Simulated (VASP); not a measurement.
Input of a VASP 6.6.1 run:

The input INCAR:

```
SYSTEM = GaAs
  PREC = Accurate
  ENCUT = 520
  EDIFF = 1E-7
  ISMEAR = -1
  SIGMA = 0.02
  LREAL = .False.
  LASPH = .True.
  NELM = 60
  ALGO = Normal
  ISIF = 2
  LWAVE = .False.
  LCHARG = .False.
  GGA = PE
  IBRION = 2
  NSW = 80
  EDIFFG = -0.02
```

File KPOINTS:

```
Automatic mesh
0
Gamma
  13 13 13
  0 0 0
```

File POSCAR:

```
GaAs
1.0
    0.0000000000      2.8268500000      2.7985815000
    2.8268500000      0.0000000000      2.7985815000
    2.8268500000      2.8268500000      0.0000000000
Ga As
1 1
Direct
    0.0000000000      0.0000000000      0.0000000000
    0.2500000000      0.2500000000      0.2500000000
```

Potentials or basis: VASP PAW PBE potentials, release 64 (Ga_d, As).

The run is started by

```bash
$ cat potpaw_PBE.64/Ga_d/POTCAR potpaw_PBE.64/As/POTCAR > POTCAR
$ mpirun -np 1 vasp_std > vasp.out
```

Problem. What does it give for the band gap on the k mesh?

Solution. 0.56 eV.

Stress tensor (GPa, compression positive):
```
4.08 0.00 0.00
0.00 4.08 0.00
0.00 0.00 4.66
```

Caveat: the cell differs from its parent crystal (z stretched by -1 %); semilocal functionals underestimate gaps, and a narrow one can read as zero. A k mesh can miss the band edges.

Cost: the PBE relaxation behind this (2 atoms in its input) took 2.8 min of wall time on one MPI rank of virtual AMD Turin. The host was shared with other jobs.
